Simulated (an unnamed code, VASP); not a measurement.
**B3As5: VASP beside the unnamed code**

```
CELL_PARAMETERS angstrom
3.14294 1.81458 4.91171
-3.14294 1.81458 4.91171
0.00000 -3.62916 4.91171
ATOMIC_POSITIONS crystal
B 0.00000 0.00000 0.00000
B 0.41276 0.41276 0.41276
B 0.58724 0.58724 0.58724
As 0.50000 0.50000 0.00000
As 0.00000 0.50000 0.50000
As 0.50000 0.00000 0.50000
As 0.87004 0.87004 0.87004
As 0.12996 0.12996 0.12996
```

Alike in both runs: task relaxation of cell and atoms; functional PBE; k mesh 3 × 3 × 3; occupations gaussian, width 0.2 eV; no spin polarisation.

|  | VASP | unnamed code |
| --- | --- | --- |
| version | VASP 6.6.1 | unnamed code |
| potentials or method | VASP PAW PBE potentials, release 64 (B, As) | scalar-relativistic, plane waves, PAW |
| plane-wave cutoff (eV) | 500 | 420 |
| valence electrons in the cell | 34 | 84 |

```csv
,VASP,unnamed code,unnamed code less VASP
"gap on the k mesh at the Fermi level, each at its own relaxed structure (eV)",none,none,-
relaxed volume (Å³/atom),16.96,16.88,-0.079
relaxed length of the cell vector where the two differ most in proportion (Å),5.311,5.305,-0.0060
```

A gap of «none» marks a metal or a gap that the smearing closes. VASP's potentials hold 34 valence electrons a cell and the unnamed code's 84, so a difference there can come from the potentials and not from the codes.

The k mesh is coarse, so the values compare programs but aren't converged. Noted on VASP's run: the volume moved by over 15 %.

Time and hardware:

- unnamed code: 20 s of wall time on 1 thread of an Intel Xeon 6975P-C (Granite Rapids), started by `dft run input.yaml --threads 1 --pin off --max-ram 2560MiB --backend cpu --events-out ev --progress --plain --runs-dir out`.

Each run was timed once on a shared host, so it is rough. The unnamed code's time covers its whole relaxation, of 10 steps. The unnamed code was a development build. These times show the scale of the cost.
